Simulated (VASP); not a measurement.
Input of a VASP 6.6.1 run:

Contents of INCAR:

```
  PREC = Accurate
  ENCUT = 520
  EDIFF = 1E-7
  ISMEAR = 0
  SIGMA = 0.05
  LREAL = F
  LASPH = T
  NELM = 150
  ALGO = Normal
  ISIF = 2
  LWAVE = F
  LCHARG = F
  MAGMOM = 0 0 0 0 0 0
  LORBIT = 11
  LSORBIT = T
  GGA_COMPAT = F
  LORBMOM = T
  GGA = PE
  NBANDS = 30
```

Contents of KPOINTS:

```
regular mesh
0
Gamma
  10 10 10
```

POSCAR

```
HgTe
1.0
    0.0000000000      3.2482564265      3.3145473740
    3.3145473740      0.0000000000      3.3145473740
    3.3145473740      3.2482564265      0.0000000000
Hg Te
1 1
Direct
    0.0000000000      0.0000000000      0.0000000000
    0.2500000000      0.2500000000      0.2500000000
```

Potentials or basis: VASP PAW PBE potentials, release 64 (Hg, Te).

Command:

```console
$ cat potpaw_PBE.64/Hg/POTCAR potpaw_PBE.64/Te/POTCAR > POTCAR
$ mpirun -np 1 vasp_ncl > vasp.out
```

Question: Estimate the pressure.

Answer: 1.0 GPa.

Question: What does it give for the net moment?

Answer: 0.00 μB per cell.

Stress tensor (GPa, compression positive):
```
0.86 0.00 0.00
0.00 1.14 0.00
0.00 0.00 0.86
```

Run time: the PBE single point with spin-orbit coupling behind this (2 atoms in its input) took 27 min (wall time) on one MPI rank of Intel Xeon 8259CL. The host was shared with other jobs.
